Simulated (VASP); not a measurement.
# H4C in VASP: single point with PBE+D3(BJ)

Aim: the single point of H4C with PBE+D3(BJ).

Program: VASP 6.6.1. These are calculated values, not measurements. Logs are shortened: lines on timing, memory, paths and dates and some standing lists are left out, and cuts for length are marked.

## 1. The cell of the first run

The cell holds a slab with vacuum, 5 atoms: a = 5.353 Å, b = 5.458 Å, c = 25.602 Å, α = 90.00°, β = 90.00°, γ = 119.36°.

## 2. Single point, PBE+D3(BJ)

Input file INCAR:

```
SYSTEM = H4C
PREC     = Accurate       ! precision mode
ENCUT    = 520            ! plane-wave cutoff, eV
EDIFF    = 1E-6           ! SCF threshold, eV
ISMEAR   = 0              ! smearing method
SIGMA    = 0.05           ! smearing width, eV
LREAL    = .FALSE.        ! projectors in reciprocal space
LASPH    = .TRUE.         ! aspherical terms in the spheres
NELM     = 120            ! most SCF steps
ALGO     = Normal         ! electronic algorithm
ISIF     = 2              ! what is computed and relaxed
LWAVE    = .FALSE.        ! write WAVECAR
LCHARG   = .TRUE.         ! write CHGCAR
LDIPOL   = .TRUE.       
IDIPOL   = 3            
DIPOL    = 0.5 0.5 0.674
GGA      = PE             ! functional
IVDW     = 12             ! dispersion correction
LELF     = .TRUE.         ! ELF
LVHAR    = .TRUE.       
LVACPOTAV= .TRUE.       
NBANDS   = 12             ! bands
GGA_COMPAT= .FALSE.      
NELMDL   = -8
```

Input file KPOINTS:

```
Automatic mesh
0
G
  6 6 1
  0 0 0
```

Input file POSCAR:

```
H4C
1.0
    5.3527983300      0.0000000000      0.0000000000
   -2.6763991700      4.7570000000      0.0000000000
    0.0000000000      0.0000000000     25.6024981246
H C
4 1
Direct
   -0.0015081766      0.5082119733      0.6310781858
    0.0144054582      0.3210622597      0.6872321381
    0.1814553270      0.6952755079      0.6889022250
    0.7991140260      0.4888416882      0.6885523078
   -0.0019044538      0.5033941576      0.6738169451
```

Potentials or basis: VASP PAW PBE potentials, release 64 (H, C).

Started as:

```console
> cat potpaw_PBE.64/H/POTCAR potpaw_PBE.64/C/POTCAR > POTCAR
> mpirun -np 1 vasp_std > vasp.out
```

OUTCAR:

```text
SYSTEM = H4C
   PREC = Accurate
   ENCUT = 520
   EDIFF = 1E-6
   ISMEAR = 0
   LREAL = .FALSE.
   LASPH = .TRUE.
   NELM = 120
   ISIF = 2
   GGA = PE
   IVDW = 12
   NELMDL = -8
 IVDW          = 12

 ion  position               nearest neighbor table
   1  0.998  0.508  0.631-   5 1.09
   2  0.014  0.321  0.687-   5 1.10
   3  0.181  0.695  0.689-   5 1.10
   4  0.799  0.489  0.689-   5 1.10
   5  0.998  0.503  0.674-   1 1.09   4 1.10   2 1.10   3 1.10

  LATTYP: Found a base centered orthorhombic cell.
 ALAT       =     5.3527983300
 B/A-ratio  =     1.7773880900
 C/A-ratio  =     4.7830119026

  Lattice vectors:

 A1 = (   2.6763991700,  -4.7570000000,   0.0000000000)
 A2 = (   2.6763991600,   4.7570000000,   0.0000000000)
 A3 = (   0.0000000000,   0.0000000000,  25.6024981246)

Analysis of symmetry for initial positions (statically):
=====================================================================
 Subroutine PRICEL returns:
 Original cell was already a primitive cell.

 Routine SETGRP: Setting up the symmetry group for a
 base centered orthorhombic supercell.

 Subroutine GETGRP returns: Found  1 space group operations
 (whereof  1 operations were pure point group operations)
 out of a pool of  8 trial point group operations.

The static configuration has the point symmetry C_1 .

Analysis of symmetry for dynamics (positions and initial velocities):
=====================================================================
 Subroutine PRICEL returns:
 Original cell was already a primitive cell.

 Routine SETGRP: Setting up the symmetry group for a
 base centered orthorhombic supercell.

 Subroutine GETGRP returns: Found  1 space group operations
 (whereof  1 operations were pure point group operations)
 out of a pool of  8 trial point group operations.

The dynamic configuration has the point symmetry C_1 .

 Subroutine INISYM returns: Found  1 space group operations
 (whereof  1 operations are pure point group operations),
 and found     1 'primitive' translations

----------------------------------------------------------------------------------------

                                     Primitive cell

  volume of cell :     651.9231

  direct lattice vectors                    reciprocal lattice vectors
     5.352798330  0.000000000  0.000000000     0.186818172  0.105108262  0.000000000
[... 104 lines left out ...]
   IALGO  =     38    algorithm
   IMIX   =      4    mixing-type and parameters
     AMIX     =   0.40;   BMIX     =  1.00
     AMIX_MAG =   1.60;   BMIX_MAG =  1.00
  volume/ion in A,a.u.               =     130.38       879.88
  Fermi-wavevector in a.u.,A,eV,Ry     =   0.377606  0.713573  1.940009  0.142587
  Thomas-Fermi vector in A             =   1.310309
   LORBIT       =      0    0 simple, 1 ext, 2 COOP (PROOUT), +10 PAW based schemes
   GGA     = PE    functional components
   LHFCALC =     F    Hartree Fock is set to
   AEXX    =    0.0000 exact exchange contribution
   IVDW    =    12    specifies the selected vdW correction
   LEPSILON=     F    determine dielectric tensor
   LRPA    =     F    only Hartree local field effects (RPA)
 non-spin polarized calculation
 Gauss-broadening in eV      SIGMA  =   0.05
  energy-cutoff  :      520.00
  volume of cell :      651.92
 maximum number of plane-waves:     17580
   NGX = 19   NGY = 21   NGZ = 95

 dipolmoment           0.000000      0.000000     -0.000036 electrons x Angstroem

 number of electron       8.0000001 magnetization

 dipolmoment           0.000000      0.000000      0.001689 electrons x Angstroem

 Free energy of the ion-electron system (eV)
  ---------------------------------------------------
  ext. energy  EPLUGINS =         0.00000000
  ---------------------------------------------------
  free energy    TOTEN  =       -24.04817590 eV

  energy without entropy =      -24.04817590  energy(sigma->0) =      -24.04817590

 E-fermi :  -8.9306     XC(G=0):  -0.8483

 val. band max:       -9.1507855195   @ k =   0.0000   0.0000   0.0000
 cond. band min:      -1.0960107856   @ k =   0.0000   0.0000   0.0000
 fundamental gap:      8.0547747339
 Fermi energy:        -8.9305683549

 k-point     1 :       0.0000    0.0000    0.0000
  band No.  band energies     occupation
      1     -16.8370      2.00000
      2      -9.2630      2.00000
      3      -9.1747      2.00000
      4      -9.1508      2.00000
      5      -1.0960      0.00000
      6       0.0212      0.00000
      7       0.2312      0.00000
      8       0.7081      0.00000
      9       0.7526      0.00000
     10       1.6353      0.00000
     11       1.8599      0.00000
     12       2.8685      0.00000
[... 271 lines left out ...]
 k-point    20 :       0.0000    0.5000    0.0000
  band No.  band energies     occupation
      1     -16.8227      2.00000
      2      -9.2691      2.00000
      3      -9.2426      2.00000
      4      -9.2003      2.00000
      5       0.4896      0.00000
      6       0.7653      0.00000
      7       1.3363      0.00000
      8       1.5905      0.00000
      9       1.8631      0.00000
     10       1.9013      0.00000
     11       2.1106      0.00000
     12       2.2503      0.00000

------------------------ aborting loop because EDIFF is reached ----------------------------------------

 vacuum level on the upper side and lower side of the slab       (xc-potential included)        -0.092        -0.092

 Edisp (eV)   -0.04540

 E8    (eV) :    -0.0097

  FORCE on cell =-STRESS in cart. coord.  units (eV):
  Direction    XX          YY          ZZ          XY          YZ          ZX
  --------------------------------------------------------------------------------------
  -------------------------------------------------------------------------------------
  Total      -0.11878    -0.07896    -0.04742     0.00553    -0.01545    -0.01786
  in kB      -0.29192    -0.19406    -0.11655     0.01359    -0.03798    -0.04389
  external pressure =       -0.20 kB  Pullay stress =        0.00 kB

 VOLUME and BASIS-vectors are now :
 -----------------------------------------------------------------------------
  energy-cutoff  :      520.00
  volume of cell :      651.92
      direct lattice vectors                 reciprocal lattice vectors
     5.352798330  0.000000000  0.000000000     0.186818172  0.105108262  0.000000000
    -2.676399170  4.757000000  0.000000000     0.000000000  0.210216523  0.000000000
     0.000000000  0.000000000 25.602498125     0.000000000  0.000000000  0.039058689

 POSITION                                       TOTAL-FORCE (eV/Angst)
 -----------------------------------------------------------------------------------
      3.98455      2.41756     16.15718         0.002627      0.012046     -0.031791
     -0.78218      1.52729     17.59486        -0.009997     -0.030169     -0.014035
     -0.88954      3.30743     17.63762        -0.005100      0.029236     -0.029742
      2.96916      2.32542     17.62866        -0.025278     -0.008581     -0.003729
      3.99532      2.39465     17.25140         0.037748     -0.002532      0.079298
 -----------------------------------------------------------------------------------
    total drift:                               -0.000027     -0.000051      0.000082

  FREE ENERGIE OF THE ION-ELECTRON SYSTEM (eV)
  ---------------------------------------------------
  free  energy   TOTEN  =       -24.0935739068 eV

  energy  without entropy=      -24.0935739068  energy(sigma->0) =      -24.09357391

 vacuum level on the upper side and lower side of the slab         0.203         0.191
```

Run time: 5.5 min. Hardware: 1 thread of Intel Xeon 8481C, shared host; peak memory 0.74 GiB.

What came out:

```
Free energy                            : -24.0936 eV
Largest force                          : 0.088 eV/Å
Band gap on the k mesh                 : 8.05 eV
Dispersion energy per atom             : -0.009 eV
Ionisation potential of the upper face : 9.35 eV
```

Forces in eV/Å, atoms in the order of the input:
```
H    0.003  0.012 -0.032
H   -0.010 -0.030 -0.014
H   -0.005  0.029 -0.030
H   -0.025 -0.009 -0.004
C    0.038 -0.003  0.079
```
